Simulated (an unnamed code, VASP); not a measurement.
# Si16Ni16H: VASP beside the unnamed code

```
Si Ni H
1.0
    -5.13841    3.39706    5.59850
     5.13841   -3.39706    5.59850
     5.13841    3.39706   -5.59850
Si Ni H
16 16 1
Direct
  0.17167 0.20738 0.78652
  0.17444 0.70740 0.28616
  0.67166 0.20737 0.28656
  0.67209 0.70740 0.78383
  0.33602 0.29290 0.20771
  0.34612 0.80674 0.71146
  0.83503 0.29169 0.70750
  0.83623 0.79540 0.20995
  0.33882 0.11792 0.53796
  0.33701 0.61945 0.03962
  0.83081 0.11787 0.02994
  0.83063 0.61942 0.53325
  0.16981 0.36480 0.44589
  0.17357 0.88210 0.95933
  0.67318 0.38176 0.95942
  0.67421 0.88075 0.45742
  0.47349 0.10354 0.88096
  0.47118 0.59754 0.37720
  0.97182 0.09706 0.37609
  0.97267 0.59825 0.87644
  0.03555 0.40311 0.11623
  0.03720 0.90262 0.61739
  0.53774 0.40313 0.61841
  0.53607 0.90265 0.11627
  0.03509 0.40894 0.62461
  0.03630 0.91203 0.12659
  0.53651 0.41357 0.12790
  0.53928 0.91386 0.62544
  0.47158 0.08766 0.36593
  0.47339 0.59117 0.86879
  0.97259 0.08767 0.86695
  0.97316 0.59116 0.36854
  0.19277 0.57761 0.63554
```

Alike in both runs: task single point; functional PBE; k mesh 2 × 2 × 2; occupations methfessel-paxton of order 1, width 0.1 eV; no spin polarisation.

|  | VASP | unnamed code |
| --- | --- | --- |
| version | VASP 6.6.1 | unnamed code |
| potentials or method | VASP PAW PBE potentials, release 64 (Si, Ni, H) | plane-wave PAW DFT |
| plane-wave cutoff (eV) | 520 | 420 |
| valence electrons in the cell | 225 | 353 |

The unnamed code gave:

- rms of the force components (eV/Å): 0.133

**Question.** Estimate VASP's values.

**Answer.** rms of the force components (eV/Å): 0.130.

Atom by atom the forces differ by 0.007 eV/Å (rms over components). VASP's potentials hold 225 valence electrons a cell and the unnamed code's 353, so a difference there can come from the potentials and not from the codes.

The k mesh is coarse, so the values compare programs but aren't converged.

How long it took:

- unnamed code: 6.7 s of wall time on 8 threads of an AMD EPYC 7R43 (Zen 3), started by `dft run input.yaml --threads 8 --pin off --max-ram 18841MiB --backend cpu --events-out ev --progress --plain --runs-dir out`.

Each run was timed once on a host shared with other jobs, which can slow it. A run may also have computed things that aren't shown. The unnamed code was a development build. These times show the scale of the cost.
